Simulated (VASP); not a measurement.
# InGa2As3 (Imm2) in VASP: a series of runs

The runs below take InGa2As3 through single point, with r2SCAN, PBE.

All numbers are computed with VASP 6.6.1; they aren't measurements. Logs are shortened: lines on timing, memory, paths and dates and some standing lists are left out, and cuts for length are marked.

### Step 1. The cell of the first run

Symmetry: Imm2, No. 44, orthorhombic system. The conventional cell has a = 4.182 Å, b = 12.565 Å, c = 5.942 Å, α = 90.00°, β = 90.00°, γ = 90.00°. Within 3.3 Å of Ga (site symmetry m) lie 4 As at 2.50 to 2.52 Å. As (site symmetry m) has 3 Ga at 2.50 to 2.52 Å and 1 In at 2.69 Å within 3.3 Å. As (site symmetry mm2) has 2 Ga at 2.50 Å and 2 In at 2.66 Å within 3.3 Å. In (site symmetry mm2) has 4 As at 2.66 to 2.69 Å within 3.5 Å.

### Step 2. Single point, r2SCAN (26.02 Å³/atom)

POSCAR reads:

```
InGa2As3
1.0
   -2.0907740049      6.2825218951      2.9709037940
    2.0907740049     -6.2825218951      2.9709037940
    2.0907740049      6.2825218951     -2.9709037940
Ga As In
2 3 1
Direct
    0.6695360981      1.0005095567      0.6690265414
    0.3314830153      0.0005095567      0.3309734586
    0.4375258999      0.2626395094      0.1748863905
    0.0877531189      0.2626395094      0.8251136095
    0.7230737424      0.2230737424      0.5000000000
    0.0006281254      0.0006281254      0.0000000000
```

INCAR.step1 reads:

```
PREC     = Accurate       # precision mode
ENCUT    = 520            # plane-wave cutoff, eV
ISMEAR   = -1             # smearing method
SIGMA    = 0.02           # smearing width, eV
LREAL    = F              # projectors in reciprocal space
LASPH    = T              # aspherical terms in the spheres
NELM     = 100            # most SCF steps
NBANDS   = 36             # bands
GGA      = PE             # functional
ALGO     = Normal         # electronic algorithm
EDIFF    = 1E-4           # SCF threshold, eV
LWAVE    = T              # write WAVECAR
LCHARG   = F              # write CHGCAR
```

INCAR.step2 reads:

```
PREC     = Accurate       # precision mode
ENCUT    = 520            # plane-wave cutoff, eV
EDIFF    = 1E-6           # SCF threshold, eV
ISMEAR   = -1             # smearing method
SIGMA    = 0.02           # smearing width, eV
LREAL    = F              # projectors in reciprocal space
LASPH    = T              # aspherical terms in the spheres
NELM     = 100            # most SCF steps
ALGO     = Normal         # electronic algorithm
ISIF     = 2              # what is computed and relaxed
LWAVE    = F              # write WAVECAR
LCHARG   = F              # write CHGCAR
METAGGA  = R2SCAN         # meta-GGA
LMIXTAU  = T            
NBANDS   = 36             # bands
ISTART   = 1
```

KPOINTS reads:

```
regular mesh
0
Gamma
  6 6 6
```

Potentials or basis: VASP PAW PBE potentials, release 64 (Ga_d, As, In_d).

Started as:

```sh
> cat potpaw_PBE.64/Ga_d/POTCAR potpaw_PBE.64/As/POTCAR potpaw_PBE.64/In_d/POTCAR > POTCAR
> cp INCAR.step1 INCAR
> mpirun -np 1 vasp_std > vasp.out
> cp INCAR.step2 INCAR
> mpirun -np 1 vasp_std > vasp.out
```

OUTCAR:

```text
PREC = Accurate
   ENCUT = 520
   EDIFF = 1E-6
   ISMEAR = -1
   LREAL = F
   LASPH = T
   NELM = 100
   ISIF = 2
   METAGGA = R2SCAN
   ISTART = 1

 ion  position               nearest neighbor table
   1  0.670  0.001  0.669-   5 2.50   4 2.50   3 2.52   3 2.52
   2  0.331  0.001  0.331-   5 2.50   3 2.50   4 2.52   4 2.52
   3  0.438  0.263  0.175-   2 2.50   1 2.52   1 2.52   6 2.69
   4  0.088  0.263  0.825-   1 2.50   2 2.52   2 2.52   6 2.69
   5  0.723  0.223  0.500-   1 2.50   2 2.50   6 2.66   6 2.66
   6  0.001  0.001  0.000-   5 2.66   5 2.66   3 2.69   4 2.69

  LATTYP: Found a body centered orthorhombic cell.
 ALAT       =     4.1815480098
 B/A-ratio  =     1.4209588349
 C/A-ratio  =     3.0048785189

  Lattice vectors:

 A1 = (  -2.0907740049,   6.2825218951,  -2.9709037940)
 A2 = (   2.0907740049,   6.2825218951,   2.9709037940)
 A3 = (   2.0907740049,  -6.2825218951,  -2.9709037940)

Analysis of symmetry for initial positions (statically):
=====================================================================
 Subroutine PRICEL returns:
 Original cell was already a primitive cell.

 Routine SETGRP: Setting up the symmetry group for a
 body centered orthorhombic supercell.

 Subroutine GETGRP returns: Found  4 space group operations
 (whereof  4 operations were pure point group operations)
 out of a pool of  8 trial point group operations.

The static configuration has the point symmetry C_2v.

Analysis of symmetry for dynamics (positions and initial velocities):
=====================================================================
 Subroutine PRICEL returns:
 Original cell was already a primitive cell.

 Routine SETGRP: Setting up the symmetry group for a
 body centered orthorhombic supercell.

 Subroutine GETGRP returns: Found  4 space group operations
 (whereof  4 operations were pure point group operations)
 out of a pool of  8 trial point group operations.

The dynamic configuration has the point symmetry C_2v.

 Subroutine INISYM returns: Found  4 space group operations
 (whereof  4 operations are pure point group operations),
 and found     1 'primitive' translations

----------------------------------------------------------------------------------------

                                     Primitive cell

  volume of cell :     156.0952

  direct lattice vectors                    reciprocal lattice vectors
    -2.090774005  6.282521895  2.970903794     0.000000000  0.079585875  0.168298954
     2.090774005 -6.282521895  2.970903794     0.239145885  0.000000000  0.168298954
     2.090774005  6.282521895 -2.970903794     0.239145885  0.079585875  0.000000000

  length of vectors
     7.257250626  7.257250626  7.257250626     0.186167799  0.292429978  0.252041000

  position of ions in fractional coordinates (direct lattice)
     0.669536098  0.000509557  0.669026541
     0.331483015  0.000509557  0.330973459
     0.437525900  0.262639509  0.174886390
     0.087753119  0.262639509  0.825113610
     0.723073742  0.223073742  0.500000000
     0.000628125  0.000628125  0.000000000

  ion indices of the primitive-cell ions
   primitive index   ion index
                 1           1
                 2           2
                 3           3
                 4           4
                 5           5
                 6           6

----------------------------------------------------------------------------------------

 KPOINTS: regular mesh

Automatic generation of k-mesh.
 Grid dimensions read from file:
 generate k-points for:    6    6    6

 Generating k-lattice:

  Cartesian coordinates                     Fractional coordinates (reciprocal lattice)
     0.000000000  0.013264312  0.028049826     0.166666667  0.000000000 -0.000000000
     0.039857648  0.000000000  0.028049826     0.000000000  0.166666667 -0.000000000
     0.039857648  0.013264312  0.000000000     0.000000000  0.000000000  0.166666667

  Length of vectors
     0.031027966  0.048738330  0.042006833

  Shift w.r.t. Gamma in fractional coordinates (k-lattice)
     0.000000000  0.000000000  0.000000000

 Subroutine IBZKPT returns following result:
 ===========================================

 Found     46 irreducible k-points:

 Following reciprocal coordinates:
            Coordinates               Weight
  0.000000  0.000000  0.000000      1.000000
  0.166667  0.000000 -0.000000      4.000000
  0.333333  0.000000 -0.000000      4.000000
  0.500000  0.000000 -0.000000      2.000000
  0.000000  0.166667  0.000000      4.000000
  0.166667  0.166667 -0.000000      8.000000
[... 16 lines left out ...]
 -0.166667  0.166667  0.166667      2.000000
  0.166667  0.333333  0.166667      4.000000
 [... further k-points ...]
   k-points           NKPTS =     46   k-points in BZ     NKDIM =     46   number of bands    NBANDS=     36
   number of dos      NEDOS =    301   number of ions     NIONS =      6
   total plane-waves  NPLWV = 157464
   dimension x,y,z NGX =    54 NGY =   54 NGZ =   54
   dimension x,y,z NGXF=   108 NGYF=  108 NGZF=  108
   ions per type =               2   3   1
   NGX,Y,Z   is equivalent  to a cutoff of  12.37, 12.37, 12.37 a.u.
   NGXF,Y,Z  is equivalent  to a cutoff of  24.74, 24.74, 24.74 a.u.
 SYSTEM =  unknown system
   PREC   = accura    normal or accurate (medium, high low for compatibility)
   ISTART =      1    job   : 0-new  1-cont  2-samecut
   ICHARG =      0    charge: 1-file 2-atom 10-const
   ISPIN  =      1    spin polarized calculation?
   LNONCOLLINEAR =      F non collinear calculations
   LSORBIT =      F    spin-orbit coupling
   LASPH  =      T    aspherical Exc in radial PAW
   ENCUT  =  520.0 eV  38.22 Ry    6.18 a.u.  13.49 13.49 13.49*2*pi/ulx,y,z
   NELM   =    100;   NELMIN=  2; NELMDL=  0     # of ELM steps
   EDIFF  = 0.1E-05   stopping-criterion for ELM
   LREAL  =      F    real-space projection
   EDIFFG = 0.1E-04   stopping-criterion for IOM
   NSW    =      0    number of steps for IOM
   IBRION =     -1    ionic relax: 0-MD 1-quasi-New 2-CG
   NFREE  =      0    steps in history (QN), initial steepest desc. (CG)
   ISIF   =      2    stress and relaxation
   ISYM   =      2    0-nonsym 1-usesym 2-fastsym
   POTIM  = 0.5000    time-step for ionic-motion
   TEBEG  =    0.0;   TEEND  =   0.0 temperature during run
   PSTRESS=    0.0 pullay stress
   NELECT =      54.0000    total number of electrons
   NUPDOWN=      -1.0000    fix difference up-down
   EMIN   =  10.00;   EMAX   =-10.00  energy-range for DOS
   EFERMI =   0.00;   METHOD = LEGACY
   ISMEAR =    -1;   SIGMA  =   0.02  broadening in eV -4-tet -1-fermi 0-gaus
   EFERMI_NEDOS =   21; number of points for ismear=-14 and -15
   IALGO  =     38    algorithm
   IMIX   =      4    mixing-type and parameters
     AMIX     =   0.40;   BMIX     =  1.00
     AMIX_MAG =   1.60;   BMIX_MAG =  1.00
  volume/ion in A,a.u.               =      26.02       175.56
  Fermi-wavevector in a.u.,A,eV,Ry     =   1.149237  2.171743 17.969830  1.320745
  Thomas-Fermi vector in A             =   2.285908
   LORBIT       =      0    0 simple, 1 ext, 2 COOP (PROOUT), +10 PAW based schemes
   METAGGA = R2SCAN    functional components
   LHFCALC =     F    Hartree Fock is set to
   AEXX    =    0.0000 exact exchange contribution
   IVDW    =     0    specifies the selected vdW correction
   LEPSILON=     F    determine dielectric tensor
   LRPA    =     F    only Hartree local field effects (RPA)
 non-spin polarized calculation
  energy-cutoff  :      520.00
  volume of cell :      156.10
 maximum number of plane-waves:      4235
 NGX is ok and might be reduce to    54
   NGX = 27   NGY = 27   NGZ = 27

 number of electron      54.0000006 magnetization

 Free energy of the ion-electron system (eV)
  ---------------------------------------------------
  ext. energy  EPLUGINS =         0.00000000
  ---------------------------------------------------
  free energy    TOTEN  =       -91.99097947 eV

  energy without entropy =      -91.99085157  energy(sigma->0) =      -91.99091552

 E-fermi :   3.3701     XC(G=0):  -9.7138

 val. band max:        3.3177064154   @ k =   0.0000   0.0000   0.0000
 cond. band min:       3.4159380462   @ k =   0.0000   0.0000   0.0000
 fundamental gap:      0.0982316308
 Fermi energy:         3.3700506381

 k-point     1 :       0.0000    0.0000    0.0000
  band No.  band energies     occupation
      1     -11.9270      2.00000
      2     -11.9168      2.00000
      3     -11.8617      2.00000
      4     -11.8585      2.00000
      5     -11.8531      2.00000
      6     -11.8384      2.00000
[... 28 lines left out ...]
     35       9.3713      0.00000
     36      10.4531      0.00000

 k-point     2 :       0.1667    0.0000   -0.0000
  band No.  band energies     occupation
      1     -11.9250      2.00000
      2     -11.9160      2.00000
      3     -11.8625      2.00000
      4     -11.8572      2.00000
      5     -11.8563      2.00000
      6     -11.8401      2.00000
[... 28 lines left out ...]
     35       8.6245      0.00000
     36       9.5780      0.00000

 k-point     3 :       0.3333    0.0000   -0.0000
  band No.  band energies     occupation
      1     -11.9213      2.00000
      2     -11.9118      2.00000
      3     -11.8725      2.00000
      4     -11.8566      2.00000
      5     -11.8537      2.00000
      6     -11.8443      2.00000
[... 28 lines left out ...]
     35       8.7175      0.00000
     36       8.7480      0.00000
[... 742 lines left out ...]
 k-point    23 :      -0.1667    0.1667    0.1667
  band No.  band energies     occupation
      1     -11.9289      2.00000
      2     -11.9242      2.00000
      3     -11.8809      2.00000
      4     -11.8518      2.00000
      5     -11.8441      2.00000
      6     -11.8371      2.00000
[... 28 lines left out ...]
     35       8.9733      0.00000
     36      10.1715      0.00000

 k-point    24 :       0.1667    0.3333    0.1667
  band No.  band energies     occupation
      1     -11.9244      2.00000
      2     -11.9200      2.00000
      3     -11.8946      2.00000
      4     -11.8510      2.00000
      5     -11.8454      2.00000
      6     -11.8376      2.00000
[... 28 lines left out ...]
     35       8.7361      0.00000
     36       9.4757      0.00000

 [... further k-points ...]
[... 5 lines left out ...]
  --------------------------------------------------------------------------------------
  -------------------------------------------------------------------------------------
  Total       -3.2124786     -3.3270692     -3.3746803      0.0000000      0.0000000      0.0000000
  in kB      -32.9732034    -34.1493731    -34.6380583      0.0000000      0.0000000      0.0000000
  external PRESSURE =     -33.9202116 kB  Pullay stress =       0.0000000 kB

 VOLUME and BASIS-vectors are now :
 -----------------------------------------------------------------------------
  energy-cutoff  :      520.00
  volume of cell :      156.10
      direct lattice vectors                 reciprocal lattice vectors
    -2.090774005  6.282521895  2.970903794     0.000000000  0.079585875  0.168298954
     2.090774005 -6.282521895  2.970903794     0.239145885  0.000000000  0.168298954
     2.090774005  6.282521895 -2.970903794     0.239145885  0.079585875  0.000000000

 POSITION                                       TOTAL-FORCE (eV/Angst)
 -----------------------------------------------------------------------------------
      0.00000      8.40635      0.00303         0.000000      0.000252      0.022798
      0.00000      4.15870      0.00303         0.000000     -0.000252      0.022798
     -0.00000      2.19746      1.56055         0.000000     -0.016799     -0.025840
      2.09077      4.08507     -1.41035        -0.000000      0.016799     -0.025840
      0.00000      6.28252      1.32546        -0.000000      0.000000      0.057249
      0.00000      0.00000      0.00373        -0.000000     -0.000000     -0.051165
 -----------------------------------------------------------------------------------
    total drift:                                0.000002     -0.000005     -0.001332

  FREE ENERGIE OF THE ION-ELECTRON SYSTEM (eV)
  ---------------------------------------------------
  free  energy   TOTEN  =       -91.9909794718 eV

  energy  without entropy=      -91.9908515675  energy(sigma->0) =      -91.99091552
```

Run time: 55 min. Hardware: 1 thread of Oxide Virtual Turin-like, shared host; peak memory 0.56 GiB.

Results:

```yaml
Free_energy: -91.9910 eV
Pressure: -3.4 GPa
Largest_force: 0.057 eV/Å
Band_gap_on_the_k_mesh: 0.10 eV
```

Forces in eV/Å, atoms in the order of the input:
```
Ga   0.000  0.000  0.023
Ga   0.000  0.000  0.023
As   0.000 -0.017 -0.026
As   0.000  0.017 -0.026
As   0.000  0.000  0.057
In   0.000  0.000 -0.051
```

Stress tensor (GPa, compression positive):
```
-3.30  0.00  0.00
 0.00 -3.41  0.00
 0.00  0.00 -3.46
```

Levels at points of the mesh, in eV from the valence-band top:
| k point | band 23 | band 24 | band 25 | band 26 | band 27 | band 28 | band 29 | band 30 | band 31 | band 32 |
| --- | --- | --- | --- | --- | --- | --- | --- | --- | --- | --- |
| (0.00, 0.00, 0.00) | -2.03 | -1.58 | -0.09 | -0.07 | 0.00 | 0.10 | 2.13 | 2.89 | 4.03 | 4.05 |
| (0.50, 0.00, 0.00) | -1.64 | -1.62 | -1.47 | -1.04 | -0.78 | 1.05 | 2.34 | 2.80 | 3.66 | 3.88 |
| (0.00, 0.50, 0.00) | -3.29 | -2.23 | -2.20 | -1.07 | -1.05 | 1.06 | 3.43 | 3.62 | 4.43 | 4.64 |
| (0.50, 0.50, 0.00) | -2.86 | -2.47 | -2.44 | -1.83 | -1.79 | 1.81 | 1.99 | 3.28 | 3.70 | 3.88 |
| (0.50, 0.50, 0.50) | -2.48 | -2.02 | -1.65 | -0.69 | -0.28 | 1.70 | 1.99 | 2.13 | 2.94 | 4.19 |

Caveat: the cell stands under tension; semilocal functionals underestimate gaps, and a narrow one can read as zero; the PAW data sets were made with another functional, which shifts forces and pressure a little; spin-orbit coupling is left out, which moves the levels of the heavy elements.

### Step 3. Single point, PBE

This run uses another cell than the first one, of 24.54 Å³/atom.

INCAR reads:

```
PREC     = Accurate       # precision mode
ENCUT    = 520            # plane-wave cutoff, eV
EDIFF    = 1E-7           # SCF threshold, eV
ISMEAR   = -1             # smearing method
SIGMA    = 0.02           # smearing width, eV
LREAL    = F              # projectors in reciprocal space
LASPH    = T              # aspherical terms in the spheres
NELM     = 100            # most SCF steps
ALGO     = Normal         # electronic algorithm
ISIF     = 2              # what is computed and relaxed
LWAVE    = F              # write WAVECAR
LCHARG   = F              # write CHGCAR
GGA      = PE             # functional
NBANDS   = 36             # bands
```

KPOINTS reads:

```
Automatic mesh
0
Gamma
  8 8 8
```

POSCAR: that of step 2 with these lines changed.

```diff
@@ -2,5 +2,5 @@
 1.0
-   -2.0907740049      6.2825218951      2.9709037940
-    2.0907740049     -6.2825218951      2.9709037940
-    2.0907740049      6.2825218951     -2.9709037940
+   -2.0505567985      6.1616740756      2.9137567994
+    2.0505567985     -6.1616740756      2.9137567994
+    2.0505567985      6.1616740756     -2.9137567994
 Ga As In
```

Potentials or basis: VASP PAW PBE potentials, release 64 (Ga_d, As, In_d).

Started as:

```sh
> cat potpaw_PBE.64/Ga_d/POTCAR potpaw_PBE.64/As/POTCAR potpaw_PBE.64/In_d/POTCAR > POTCAR
> mpirun -np 1 vasp_std > vasp.out
```

Wall time 25 min (1 thread of Oxide Virtual Turin-like, shared host); peak memory 0.69 GiB.

Results (log left out):

| Property | Result |
| --- | --- |
| Free energy | -24.1539 eV |
| Pressure | 2.6 GPa |
| Largest force | 0.027 eV/Å |
| Band gap on the k mesh | 0.05 eV |

Forces in eV/Å, atoms in the order of the input:
```
Ga   0.000  0.000 -0.020
Ga   0.000  0.000 -0.020
As   0.000 -0.027  0.001
As   0.000  0.027  0.001
As   0.000  0.000  0.012
In   0.000  0.000  0.027
```

Levels at points of the mesh, in eV from the valence-band top:
| k point | band 25 | band 26 | band 27 | band 28 | band 29 | band 30 |
| --- | --- | --- | --- | --- | --- | --- |
| (0.00, 0.00, 0.00) | -0.10 | -0.07 | 0.00 | 0.05 | 1.84 | 2.61 |
| (0.50, 0.00, 0.00) | -1.54 | -1.09 | -0.83 | 0.86 | 2.16 | 2.61 |
| (0.00, 0.50, 0.00) | -2.33 | -1.12 | -1.10 | 0.87 | 3.24 | 3.47 |
| (0.50, 0.50, 0.00) | -2.55 | -1.93 | -1.90 | 1.44 | 1.71 | 3.11 |
| (0.50, 0.50, 0.50) | -1.77 | -0.72 | -0.30 | 1.35 | 1.70 | 2.02 |

Caveat: semilocal functionals underestimate gaps, and a narrow one can read as zero; spin-orbit coupling is left out, which moves the levels of the heavy elements.
